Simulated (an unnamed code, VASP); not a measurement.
## LiH3 in VASP and in the unnamed code

```xyz
4
Lattice="-1.5050 1.5050 3.3617 1.5050 -1.5050 3.3617 1.5050 1.5050 -3.3617" Properties=species:S:1:pos:R:3 pbc="T T T"
Li    0.0000    0.0000    0.0000
H     0.0000    0.0000    3.3617
H     1.5050    0.0000    1.6809
H     0.0000    1.5050    1.6809
```

Alike in both runs: task relaxation of cell and atoms; functional PBE; k mesh 8 × 8 × 8; occupations gaussian, width 0.1 eV; no spin polarisation.

|  | VASP | unnamed code |
| --- | --- | --- |
| version | VASP 6.6.1 | unnamed code |
| potentials or method | VASP PAW PBE potentials, release 64 (Li_sv, H), cutoff 600 eV | scalar-relativistic, plane waves, PAW |
| valence electrons in the cell | 6 | 6 |

|  | VASP | unnamed code | unnamed code less VASP |
| --- | --- | --- | --- |
| gap on the k mesh at the Fermi level, each at its own relaxed structure (eV) | none | none | - |
| relaxed volume (Å³/atom) | 5.11 | 5.14 | +0.026 |
| relaxed cell length with the largest relative difference (Å) | 3.061 | 3.090 | +0.0286 |

A gap of «none» marks a metal or a gap that the smearing closes.

The k mesh is coarse, so the values compare programs but aren't converged. Noted on VASP's run: the cutoff is short for stress, so the pressure is rough; the volume moved by over 15 %.

How long it took:

- unnamed code: 6.6 s of wall time on 1 thread of an Intel Xeon 6975P-C (Granite Rapids), started by `dft run input.yaml --threads 1 --pin off --max-ram 2560MiB --backend cpu --events-out ev --progress --plain --runs-dir out`.

Each time is that of a single run on a shared host, so it is rough. The unnamed code's time covers its whole relaxation, of 11 steps. The unnamed code was a development build.
